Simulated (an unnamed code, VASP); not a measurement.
## SiO2 in VASP and in the unnamed code

```xyz
6
Lattice="-2.3886 2.4146 3.7698 2.3705 -2.3479 3.7160 2.4211 2.3804 -3.7274" Properties=species:S:1:pos:R:3 pbc="T T T"
Si    0.0664   -0.0708   -0.1214
Si    0.2564    2.3573    1.8066
O     1.2982    2.8148    2.7908
O     0.5549    1.2004    0.8963
O    -1.1354    1.8266    2.7134
O    -0.4993    3.6193    0.9951
```

Change from the starting cell: kmesh displaced: [2, 2, 4] Gamma-centred.

Alike in both runs: task single point; functional PBEsol; k mesh 2 × 2 × 4; occupations gaussian, width 0.02 eV; no spin polarisation.

|  | VASP | unnamed code |
| --- | --- | --- |
| version | VASP 6.6.1 | unnamed code |
| potentials or method | VASP PAW PBE potentials, release 64 (Si, O), cutoff 520 eV | scalar-relativistic, plane waves, PAW |
| valence electrons in the cell | 32 | 32 |

VASP gave:

| Property | Result |
| --- | --- |
| gap on the k mesh at the Fermi level (eV) | 5.60 |
| least direct gap on the mesh (eV) | 5.60 |
| pressure (GPa) | 9.6 |
| traceless stress, the component that is largest in VASP (GPa) | 12.67 |
| rms of the force components (eV/Å) | 2.923 |

Q: Estimate the unnamed code's values.

A: gap on the k mesh at the Fermi level (eV): 5.60; least direct gap on the mesh (eV): 5.60; pressure (GPa): 9.1; traceless stress, the component that is largest in VASP (GPa): 12.62; rms of the force components (eV/Å): 2.891.

VASP's potentials were made for PBE, not for PBEsol. Atom by atom the forces differ by 0.049 eV/Å (rms over components).

The k mesh is coarse, so the values compare programs but aren't converged.

Run times:

- unnamed code: 2.6 s of wall time on 1 thread of an Arm Neoverse V1, started by `dft run input.yaml --threads 1 --pin off --max-ram 2560MiB --backend cpu --events-out ev --progress --plain --runs-dir out`.

Each run was timed once on a shared host, so it is rough. A run may also have computed things that aren't shown. The unnamed code was a development build.
